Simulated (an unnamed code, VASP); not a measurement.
One calculation of KI, two programs

INCAR

```
SYSTEM = KI
  PREC = Accurate
  ENCUT = 500
  EDIFF = 1E-6
  ISMEAR = 1
  SIGMA = 0.0519
  LREAL = .FALSE.
  LASPH = .TRUE.
  NELM = 120
  ALGO = Normal
  ISIF = 2
  LWAVE = .FALSE.
  LCHARG = .FALSE.
  GGA = PE
  NBANDS = 15
  GGA_COMPAT = .FALSE.
```

Contents of KPOINTS:

```
Automatic mesh
0
G
  6 6 6
  0 0 0
```

The input POSCAR:

```
KI
1.0
    0.0000000000      3.6365250000      3.6365250000
    3.6365250000      0.0000000000      3.6365250000
    3.6365250000      3.6365250000      0.0000000000
K I
1 1
Direct
    0.0000000000      0.0000000000      0.0000000000
    0.5000000000      0.5000000000      0.5000000000
```

Input for the unnamed code:

```yaml
crystal:
  lattice:
    - [0.0, 3.636525, 3.636525]
    - [3.636525, 0.0, 3.636525]
    - [3.636525, 3.636525, 0.0]
  atoms:
    - { symbol: K, position: [0.0, 0.0, 0.0] }
    - { symbol: I, position: [0.5, 0.5, 0.5] }
  symmetry: { tolerance: 0.0003 }
kpoints:
  mp_grid: { grid: [6, 6, 6], shift: [0, 0, 0] }
  band_path:
    path:
      - [0.0, 0.0, 0.0]
      - [0.5, 0.0, 0.5]
      - [0.625, 0.25, 0.625]
      - [0.375, 0.375, 0.75]
      - [0.0, 0.0, 0.0]
      - [0.5, 0.5, 0.5]
      - [0.5, 0.25, 0.75]
      - [0.5, 0.0, 0.5]
    npoints: 8
magnetization:
  spin_polarized: false
scf:
  occupations: { method: cold, width: 0.0519 }
  lower_state_search: "off"
  max_iter: 200
hamiltonian:
  pseudopotentials: { kind: paw }
  xc: pbe
basis:
  ecutwfc: 420
  fft_grid_basis: typed
output:
  forces: true
  stress: true
  eigenvalues: true
  bader: true
  populations: true
  elf: true
  write_potential: true
  volumetric_format: npy
  dos:
    e_range: [-12, 8]
    de: 0.05
    projected: { site_lists: { I: [I], K: [K] } }
checkpoint:
  read: saved_state
```

Alike in both runs: task single point; functional PBE; k mesh 6 × 6 × 6; no spin polarisation.

```csv
,VASP,unnamed code
version,VASP 6.6.1,unnamed code
potentials or method,"VASP PAW PBE potentials, release 64 (K_sv, I), cutoff 500 eV",PAW plane waves
occupations,"methfessel-paxton of order 1, width 0.0519 eV","cold, width 0.0519 eV"
valence electrons in the cell,16,26
```

VASP gave:

* gap on the k mesh at the Fermi level (eV): 3.77
* pressure (GPa): -0.3

Q: What did the unnamed code give for the same quantities?

A: gap on the k mesh at the Fermi level (eV): 3.77; pressure (GPa): -0.4.

VASP's potentials hold 16 valence electrons a cell and the unnamed code's 26, so a difference there can come from the potentials and not from the codes.

Neither program's run includes spin-orbit coupling.
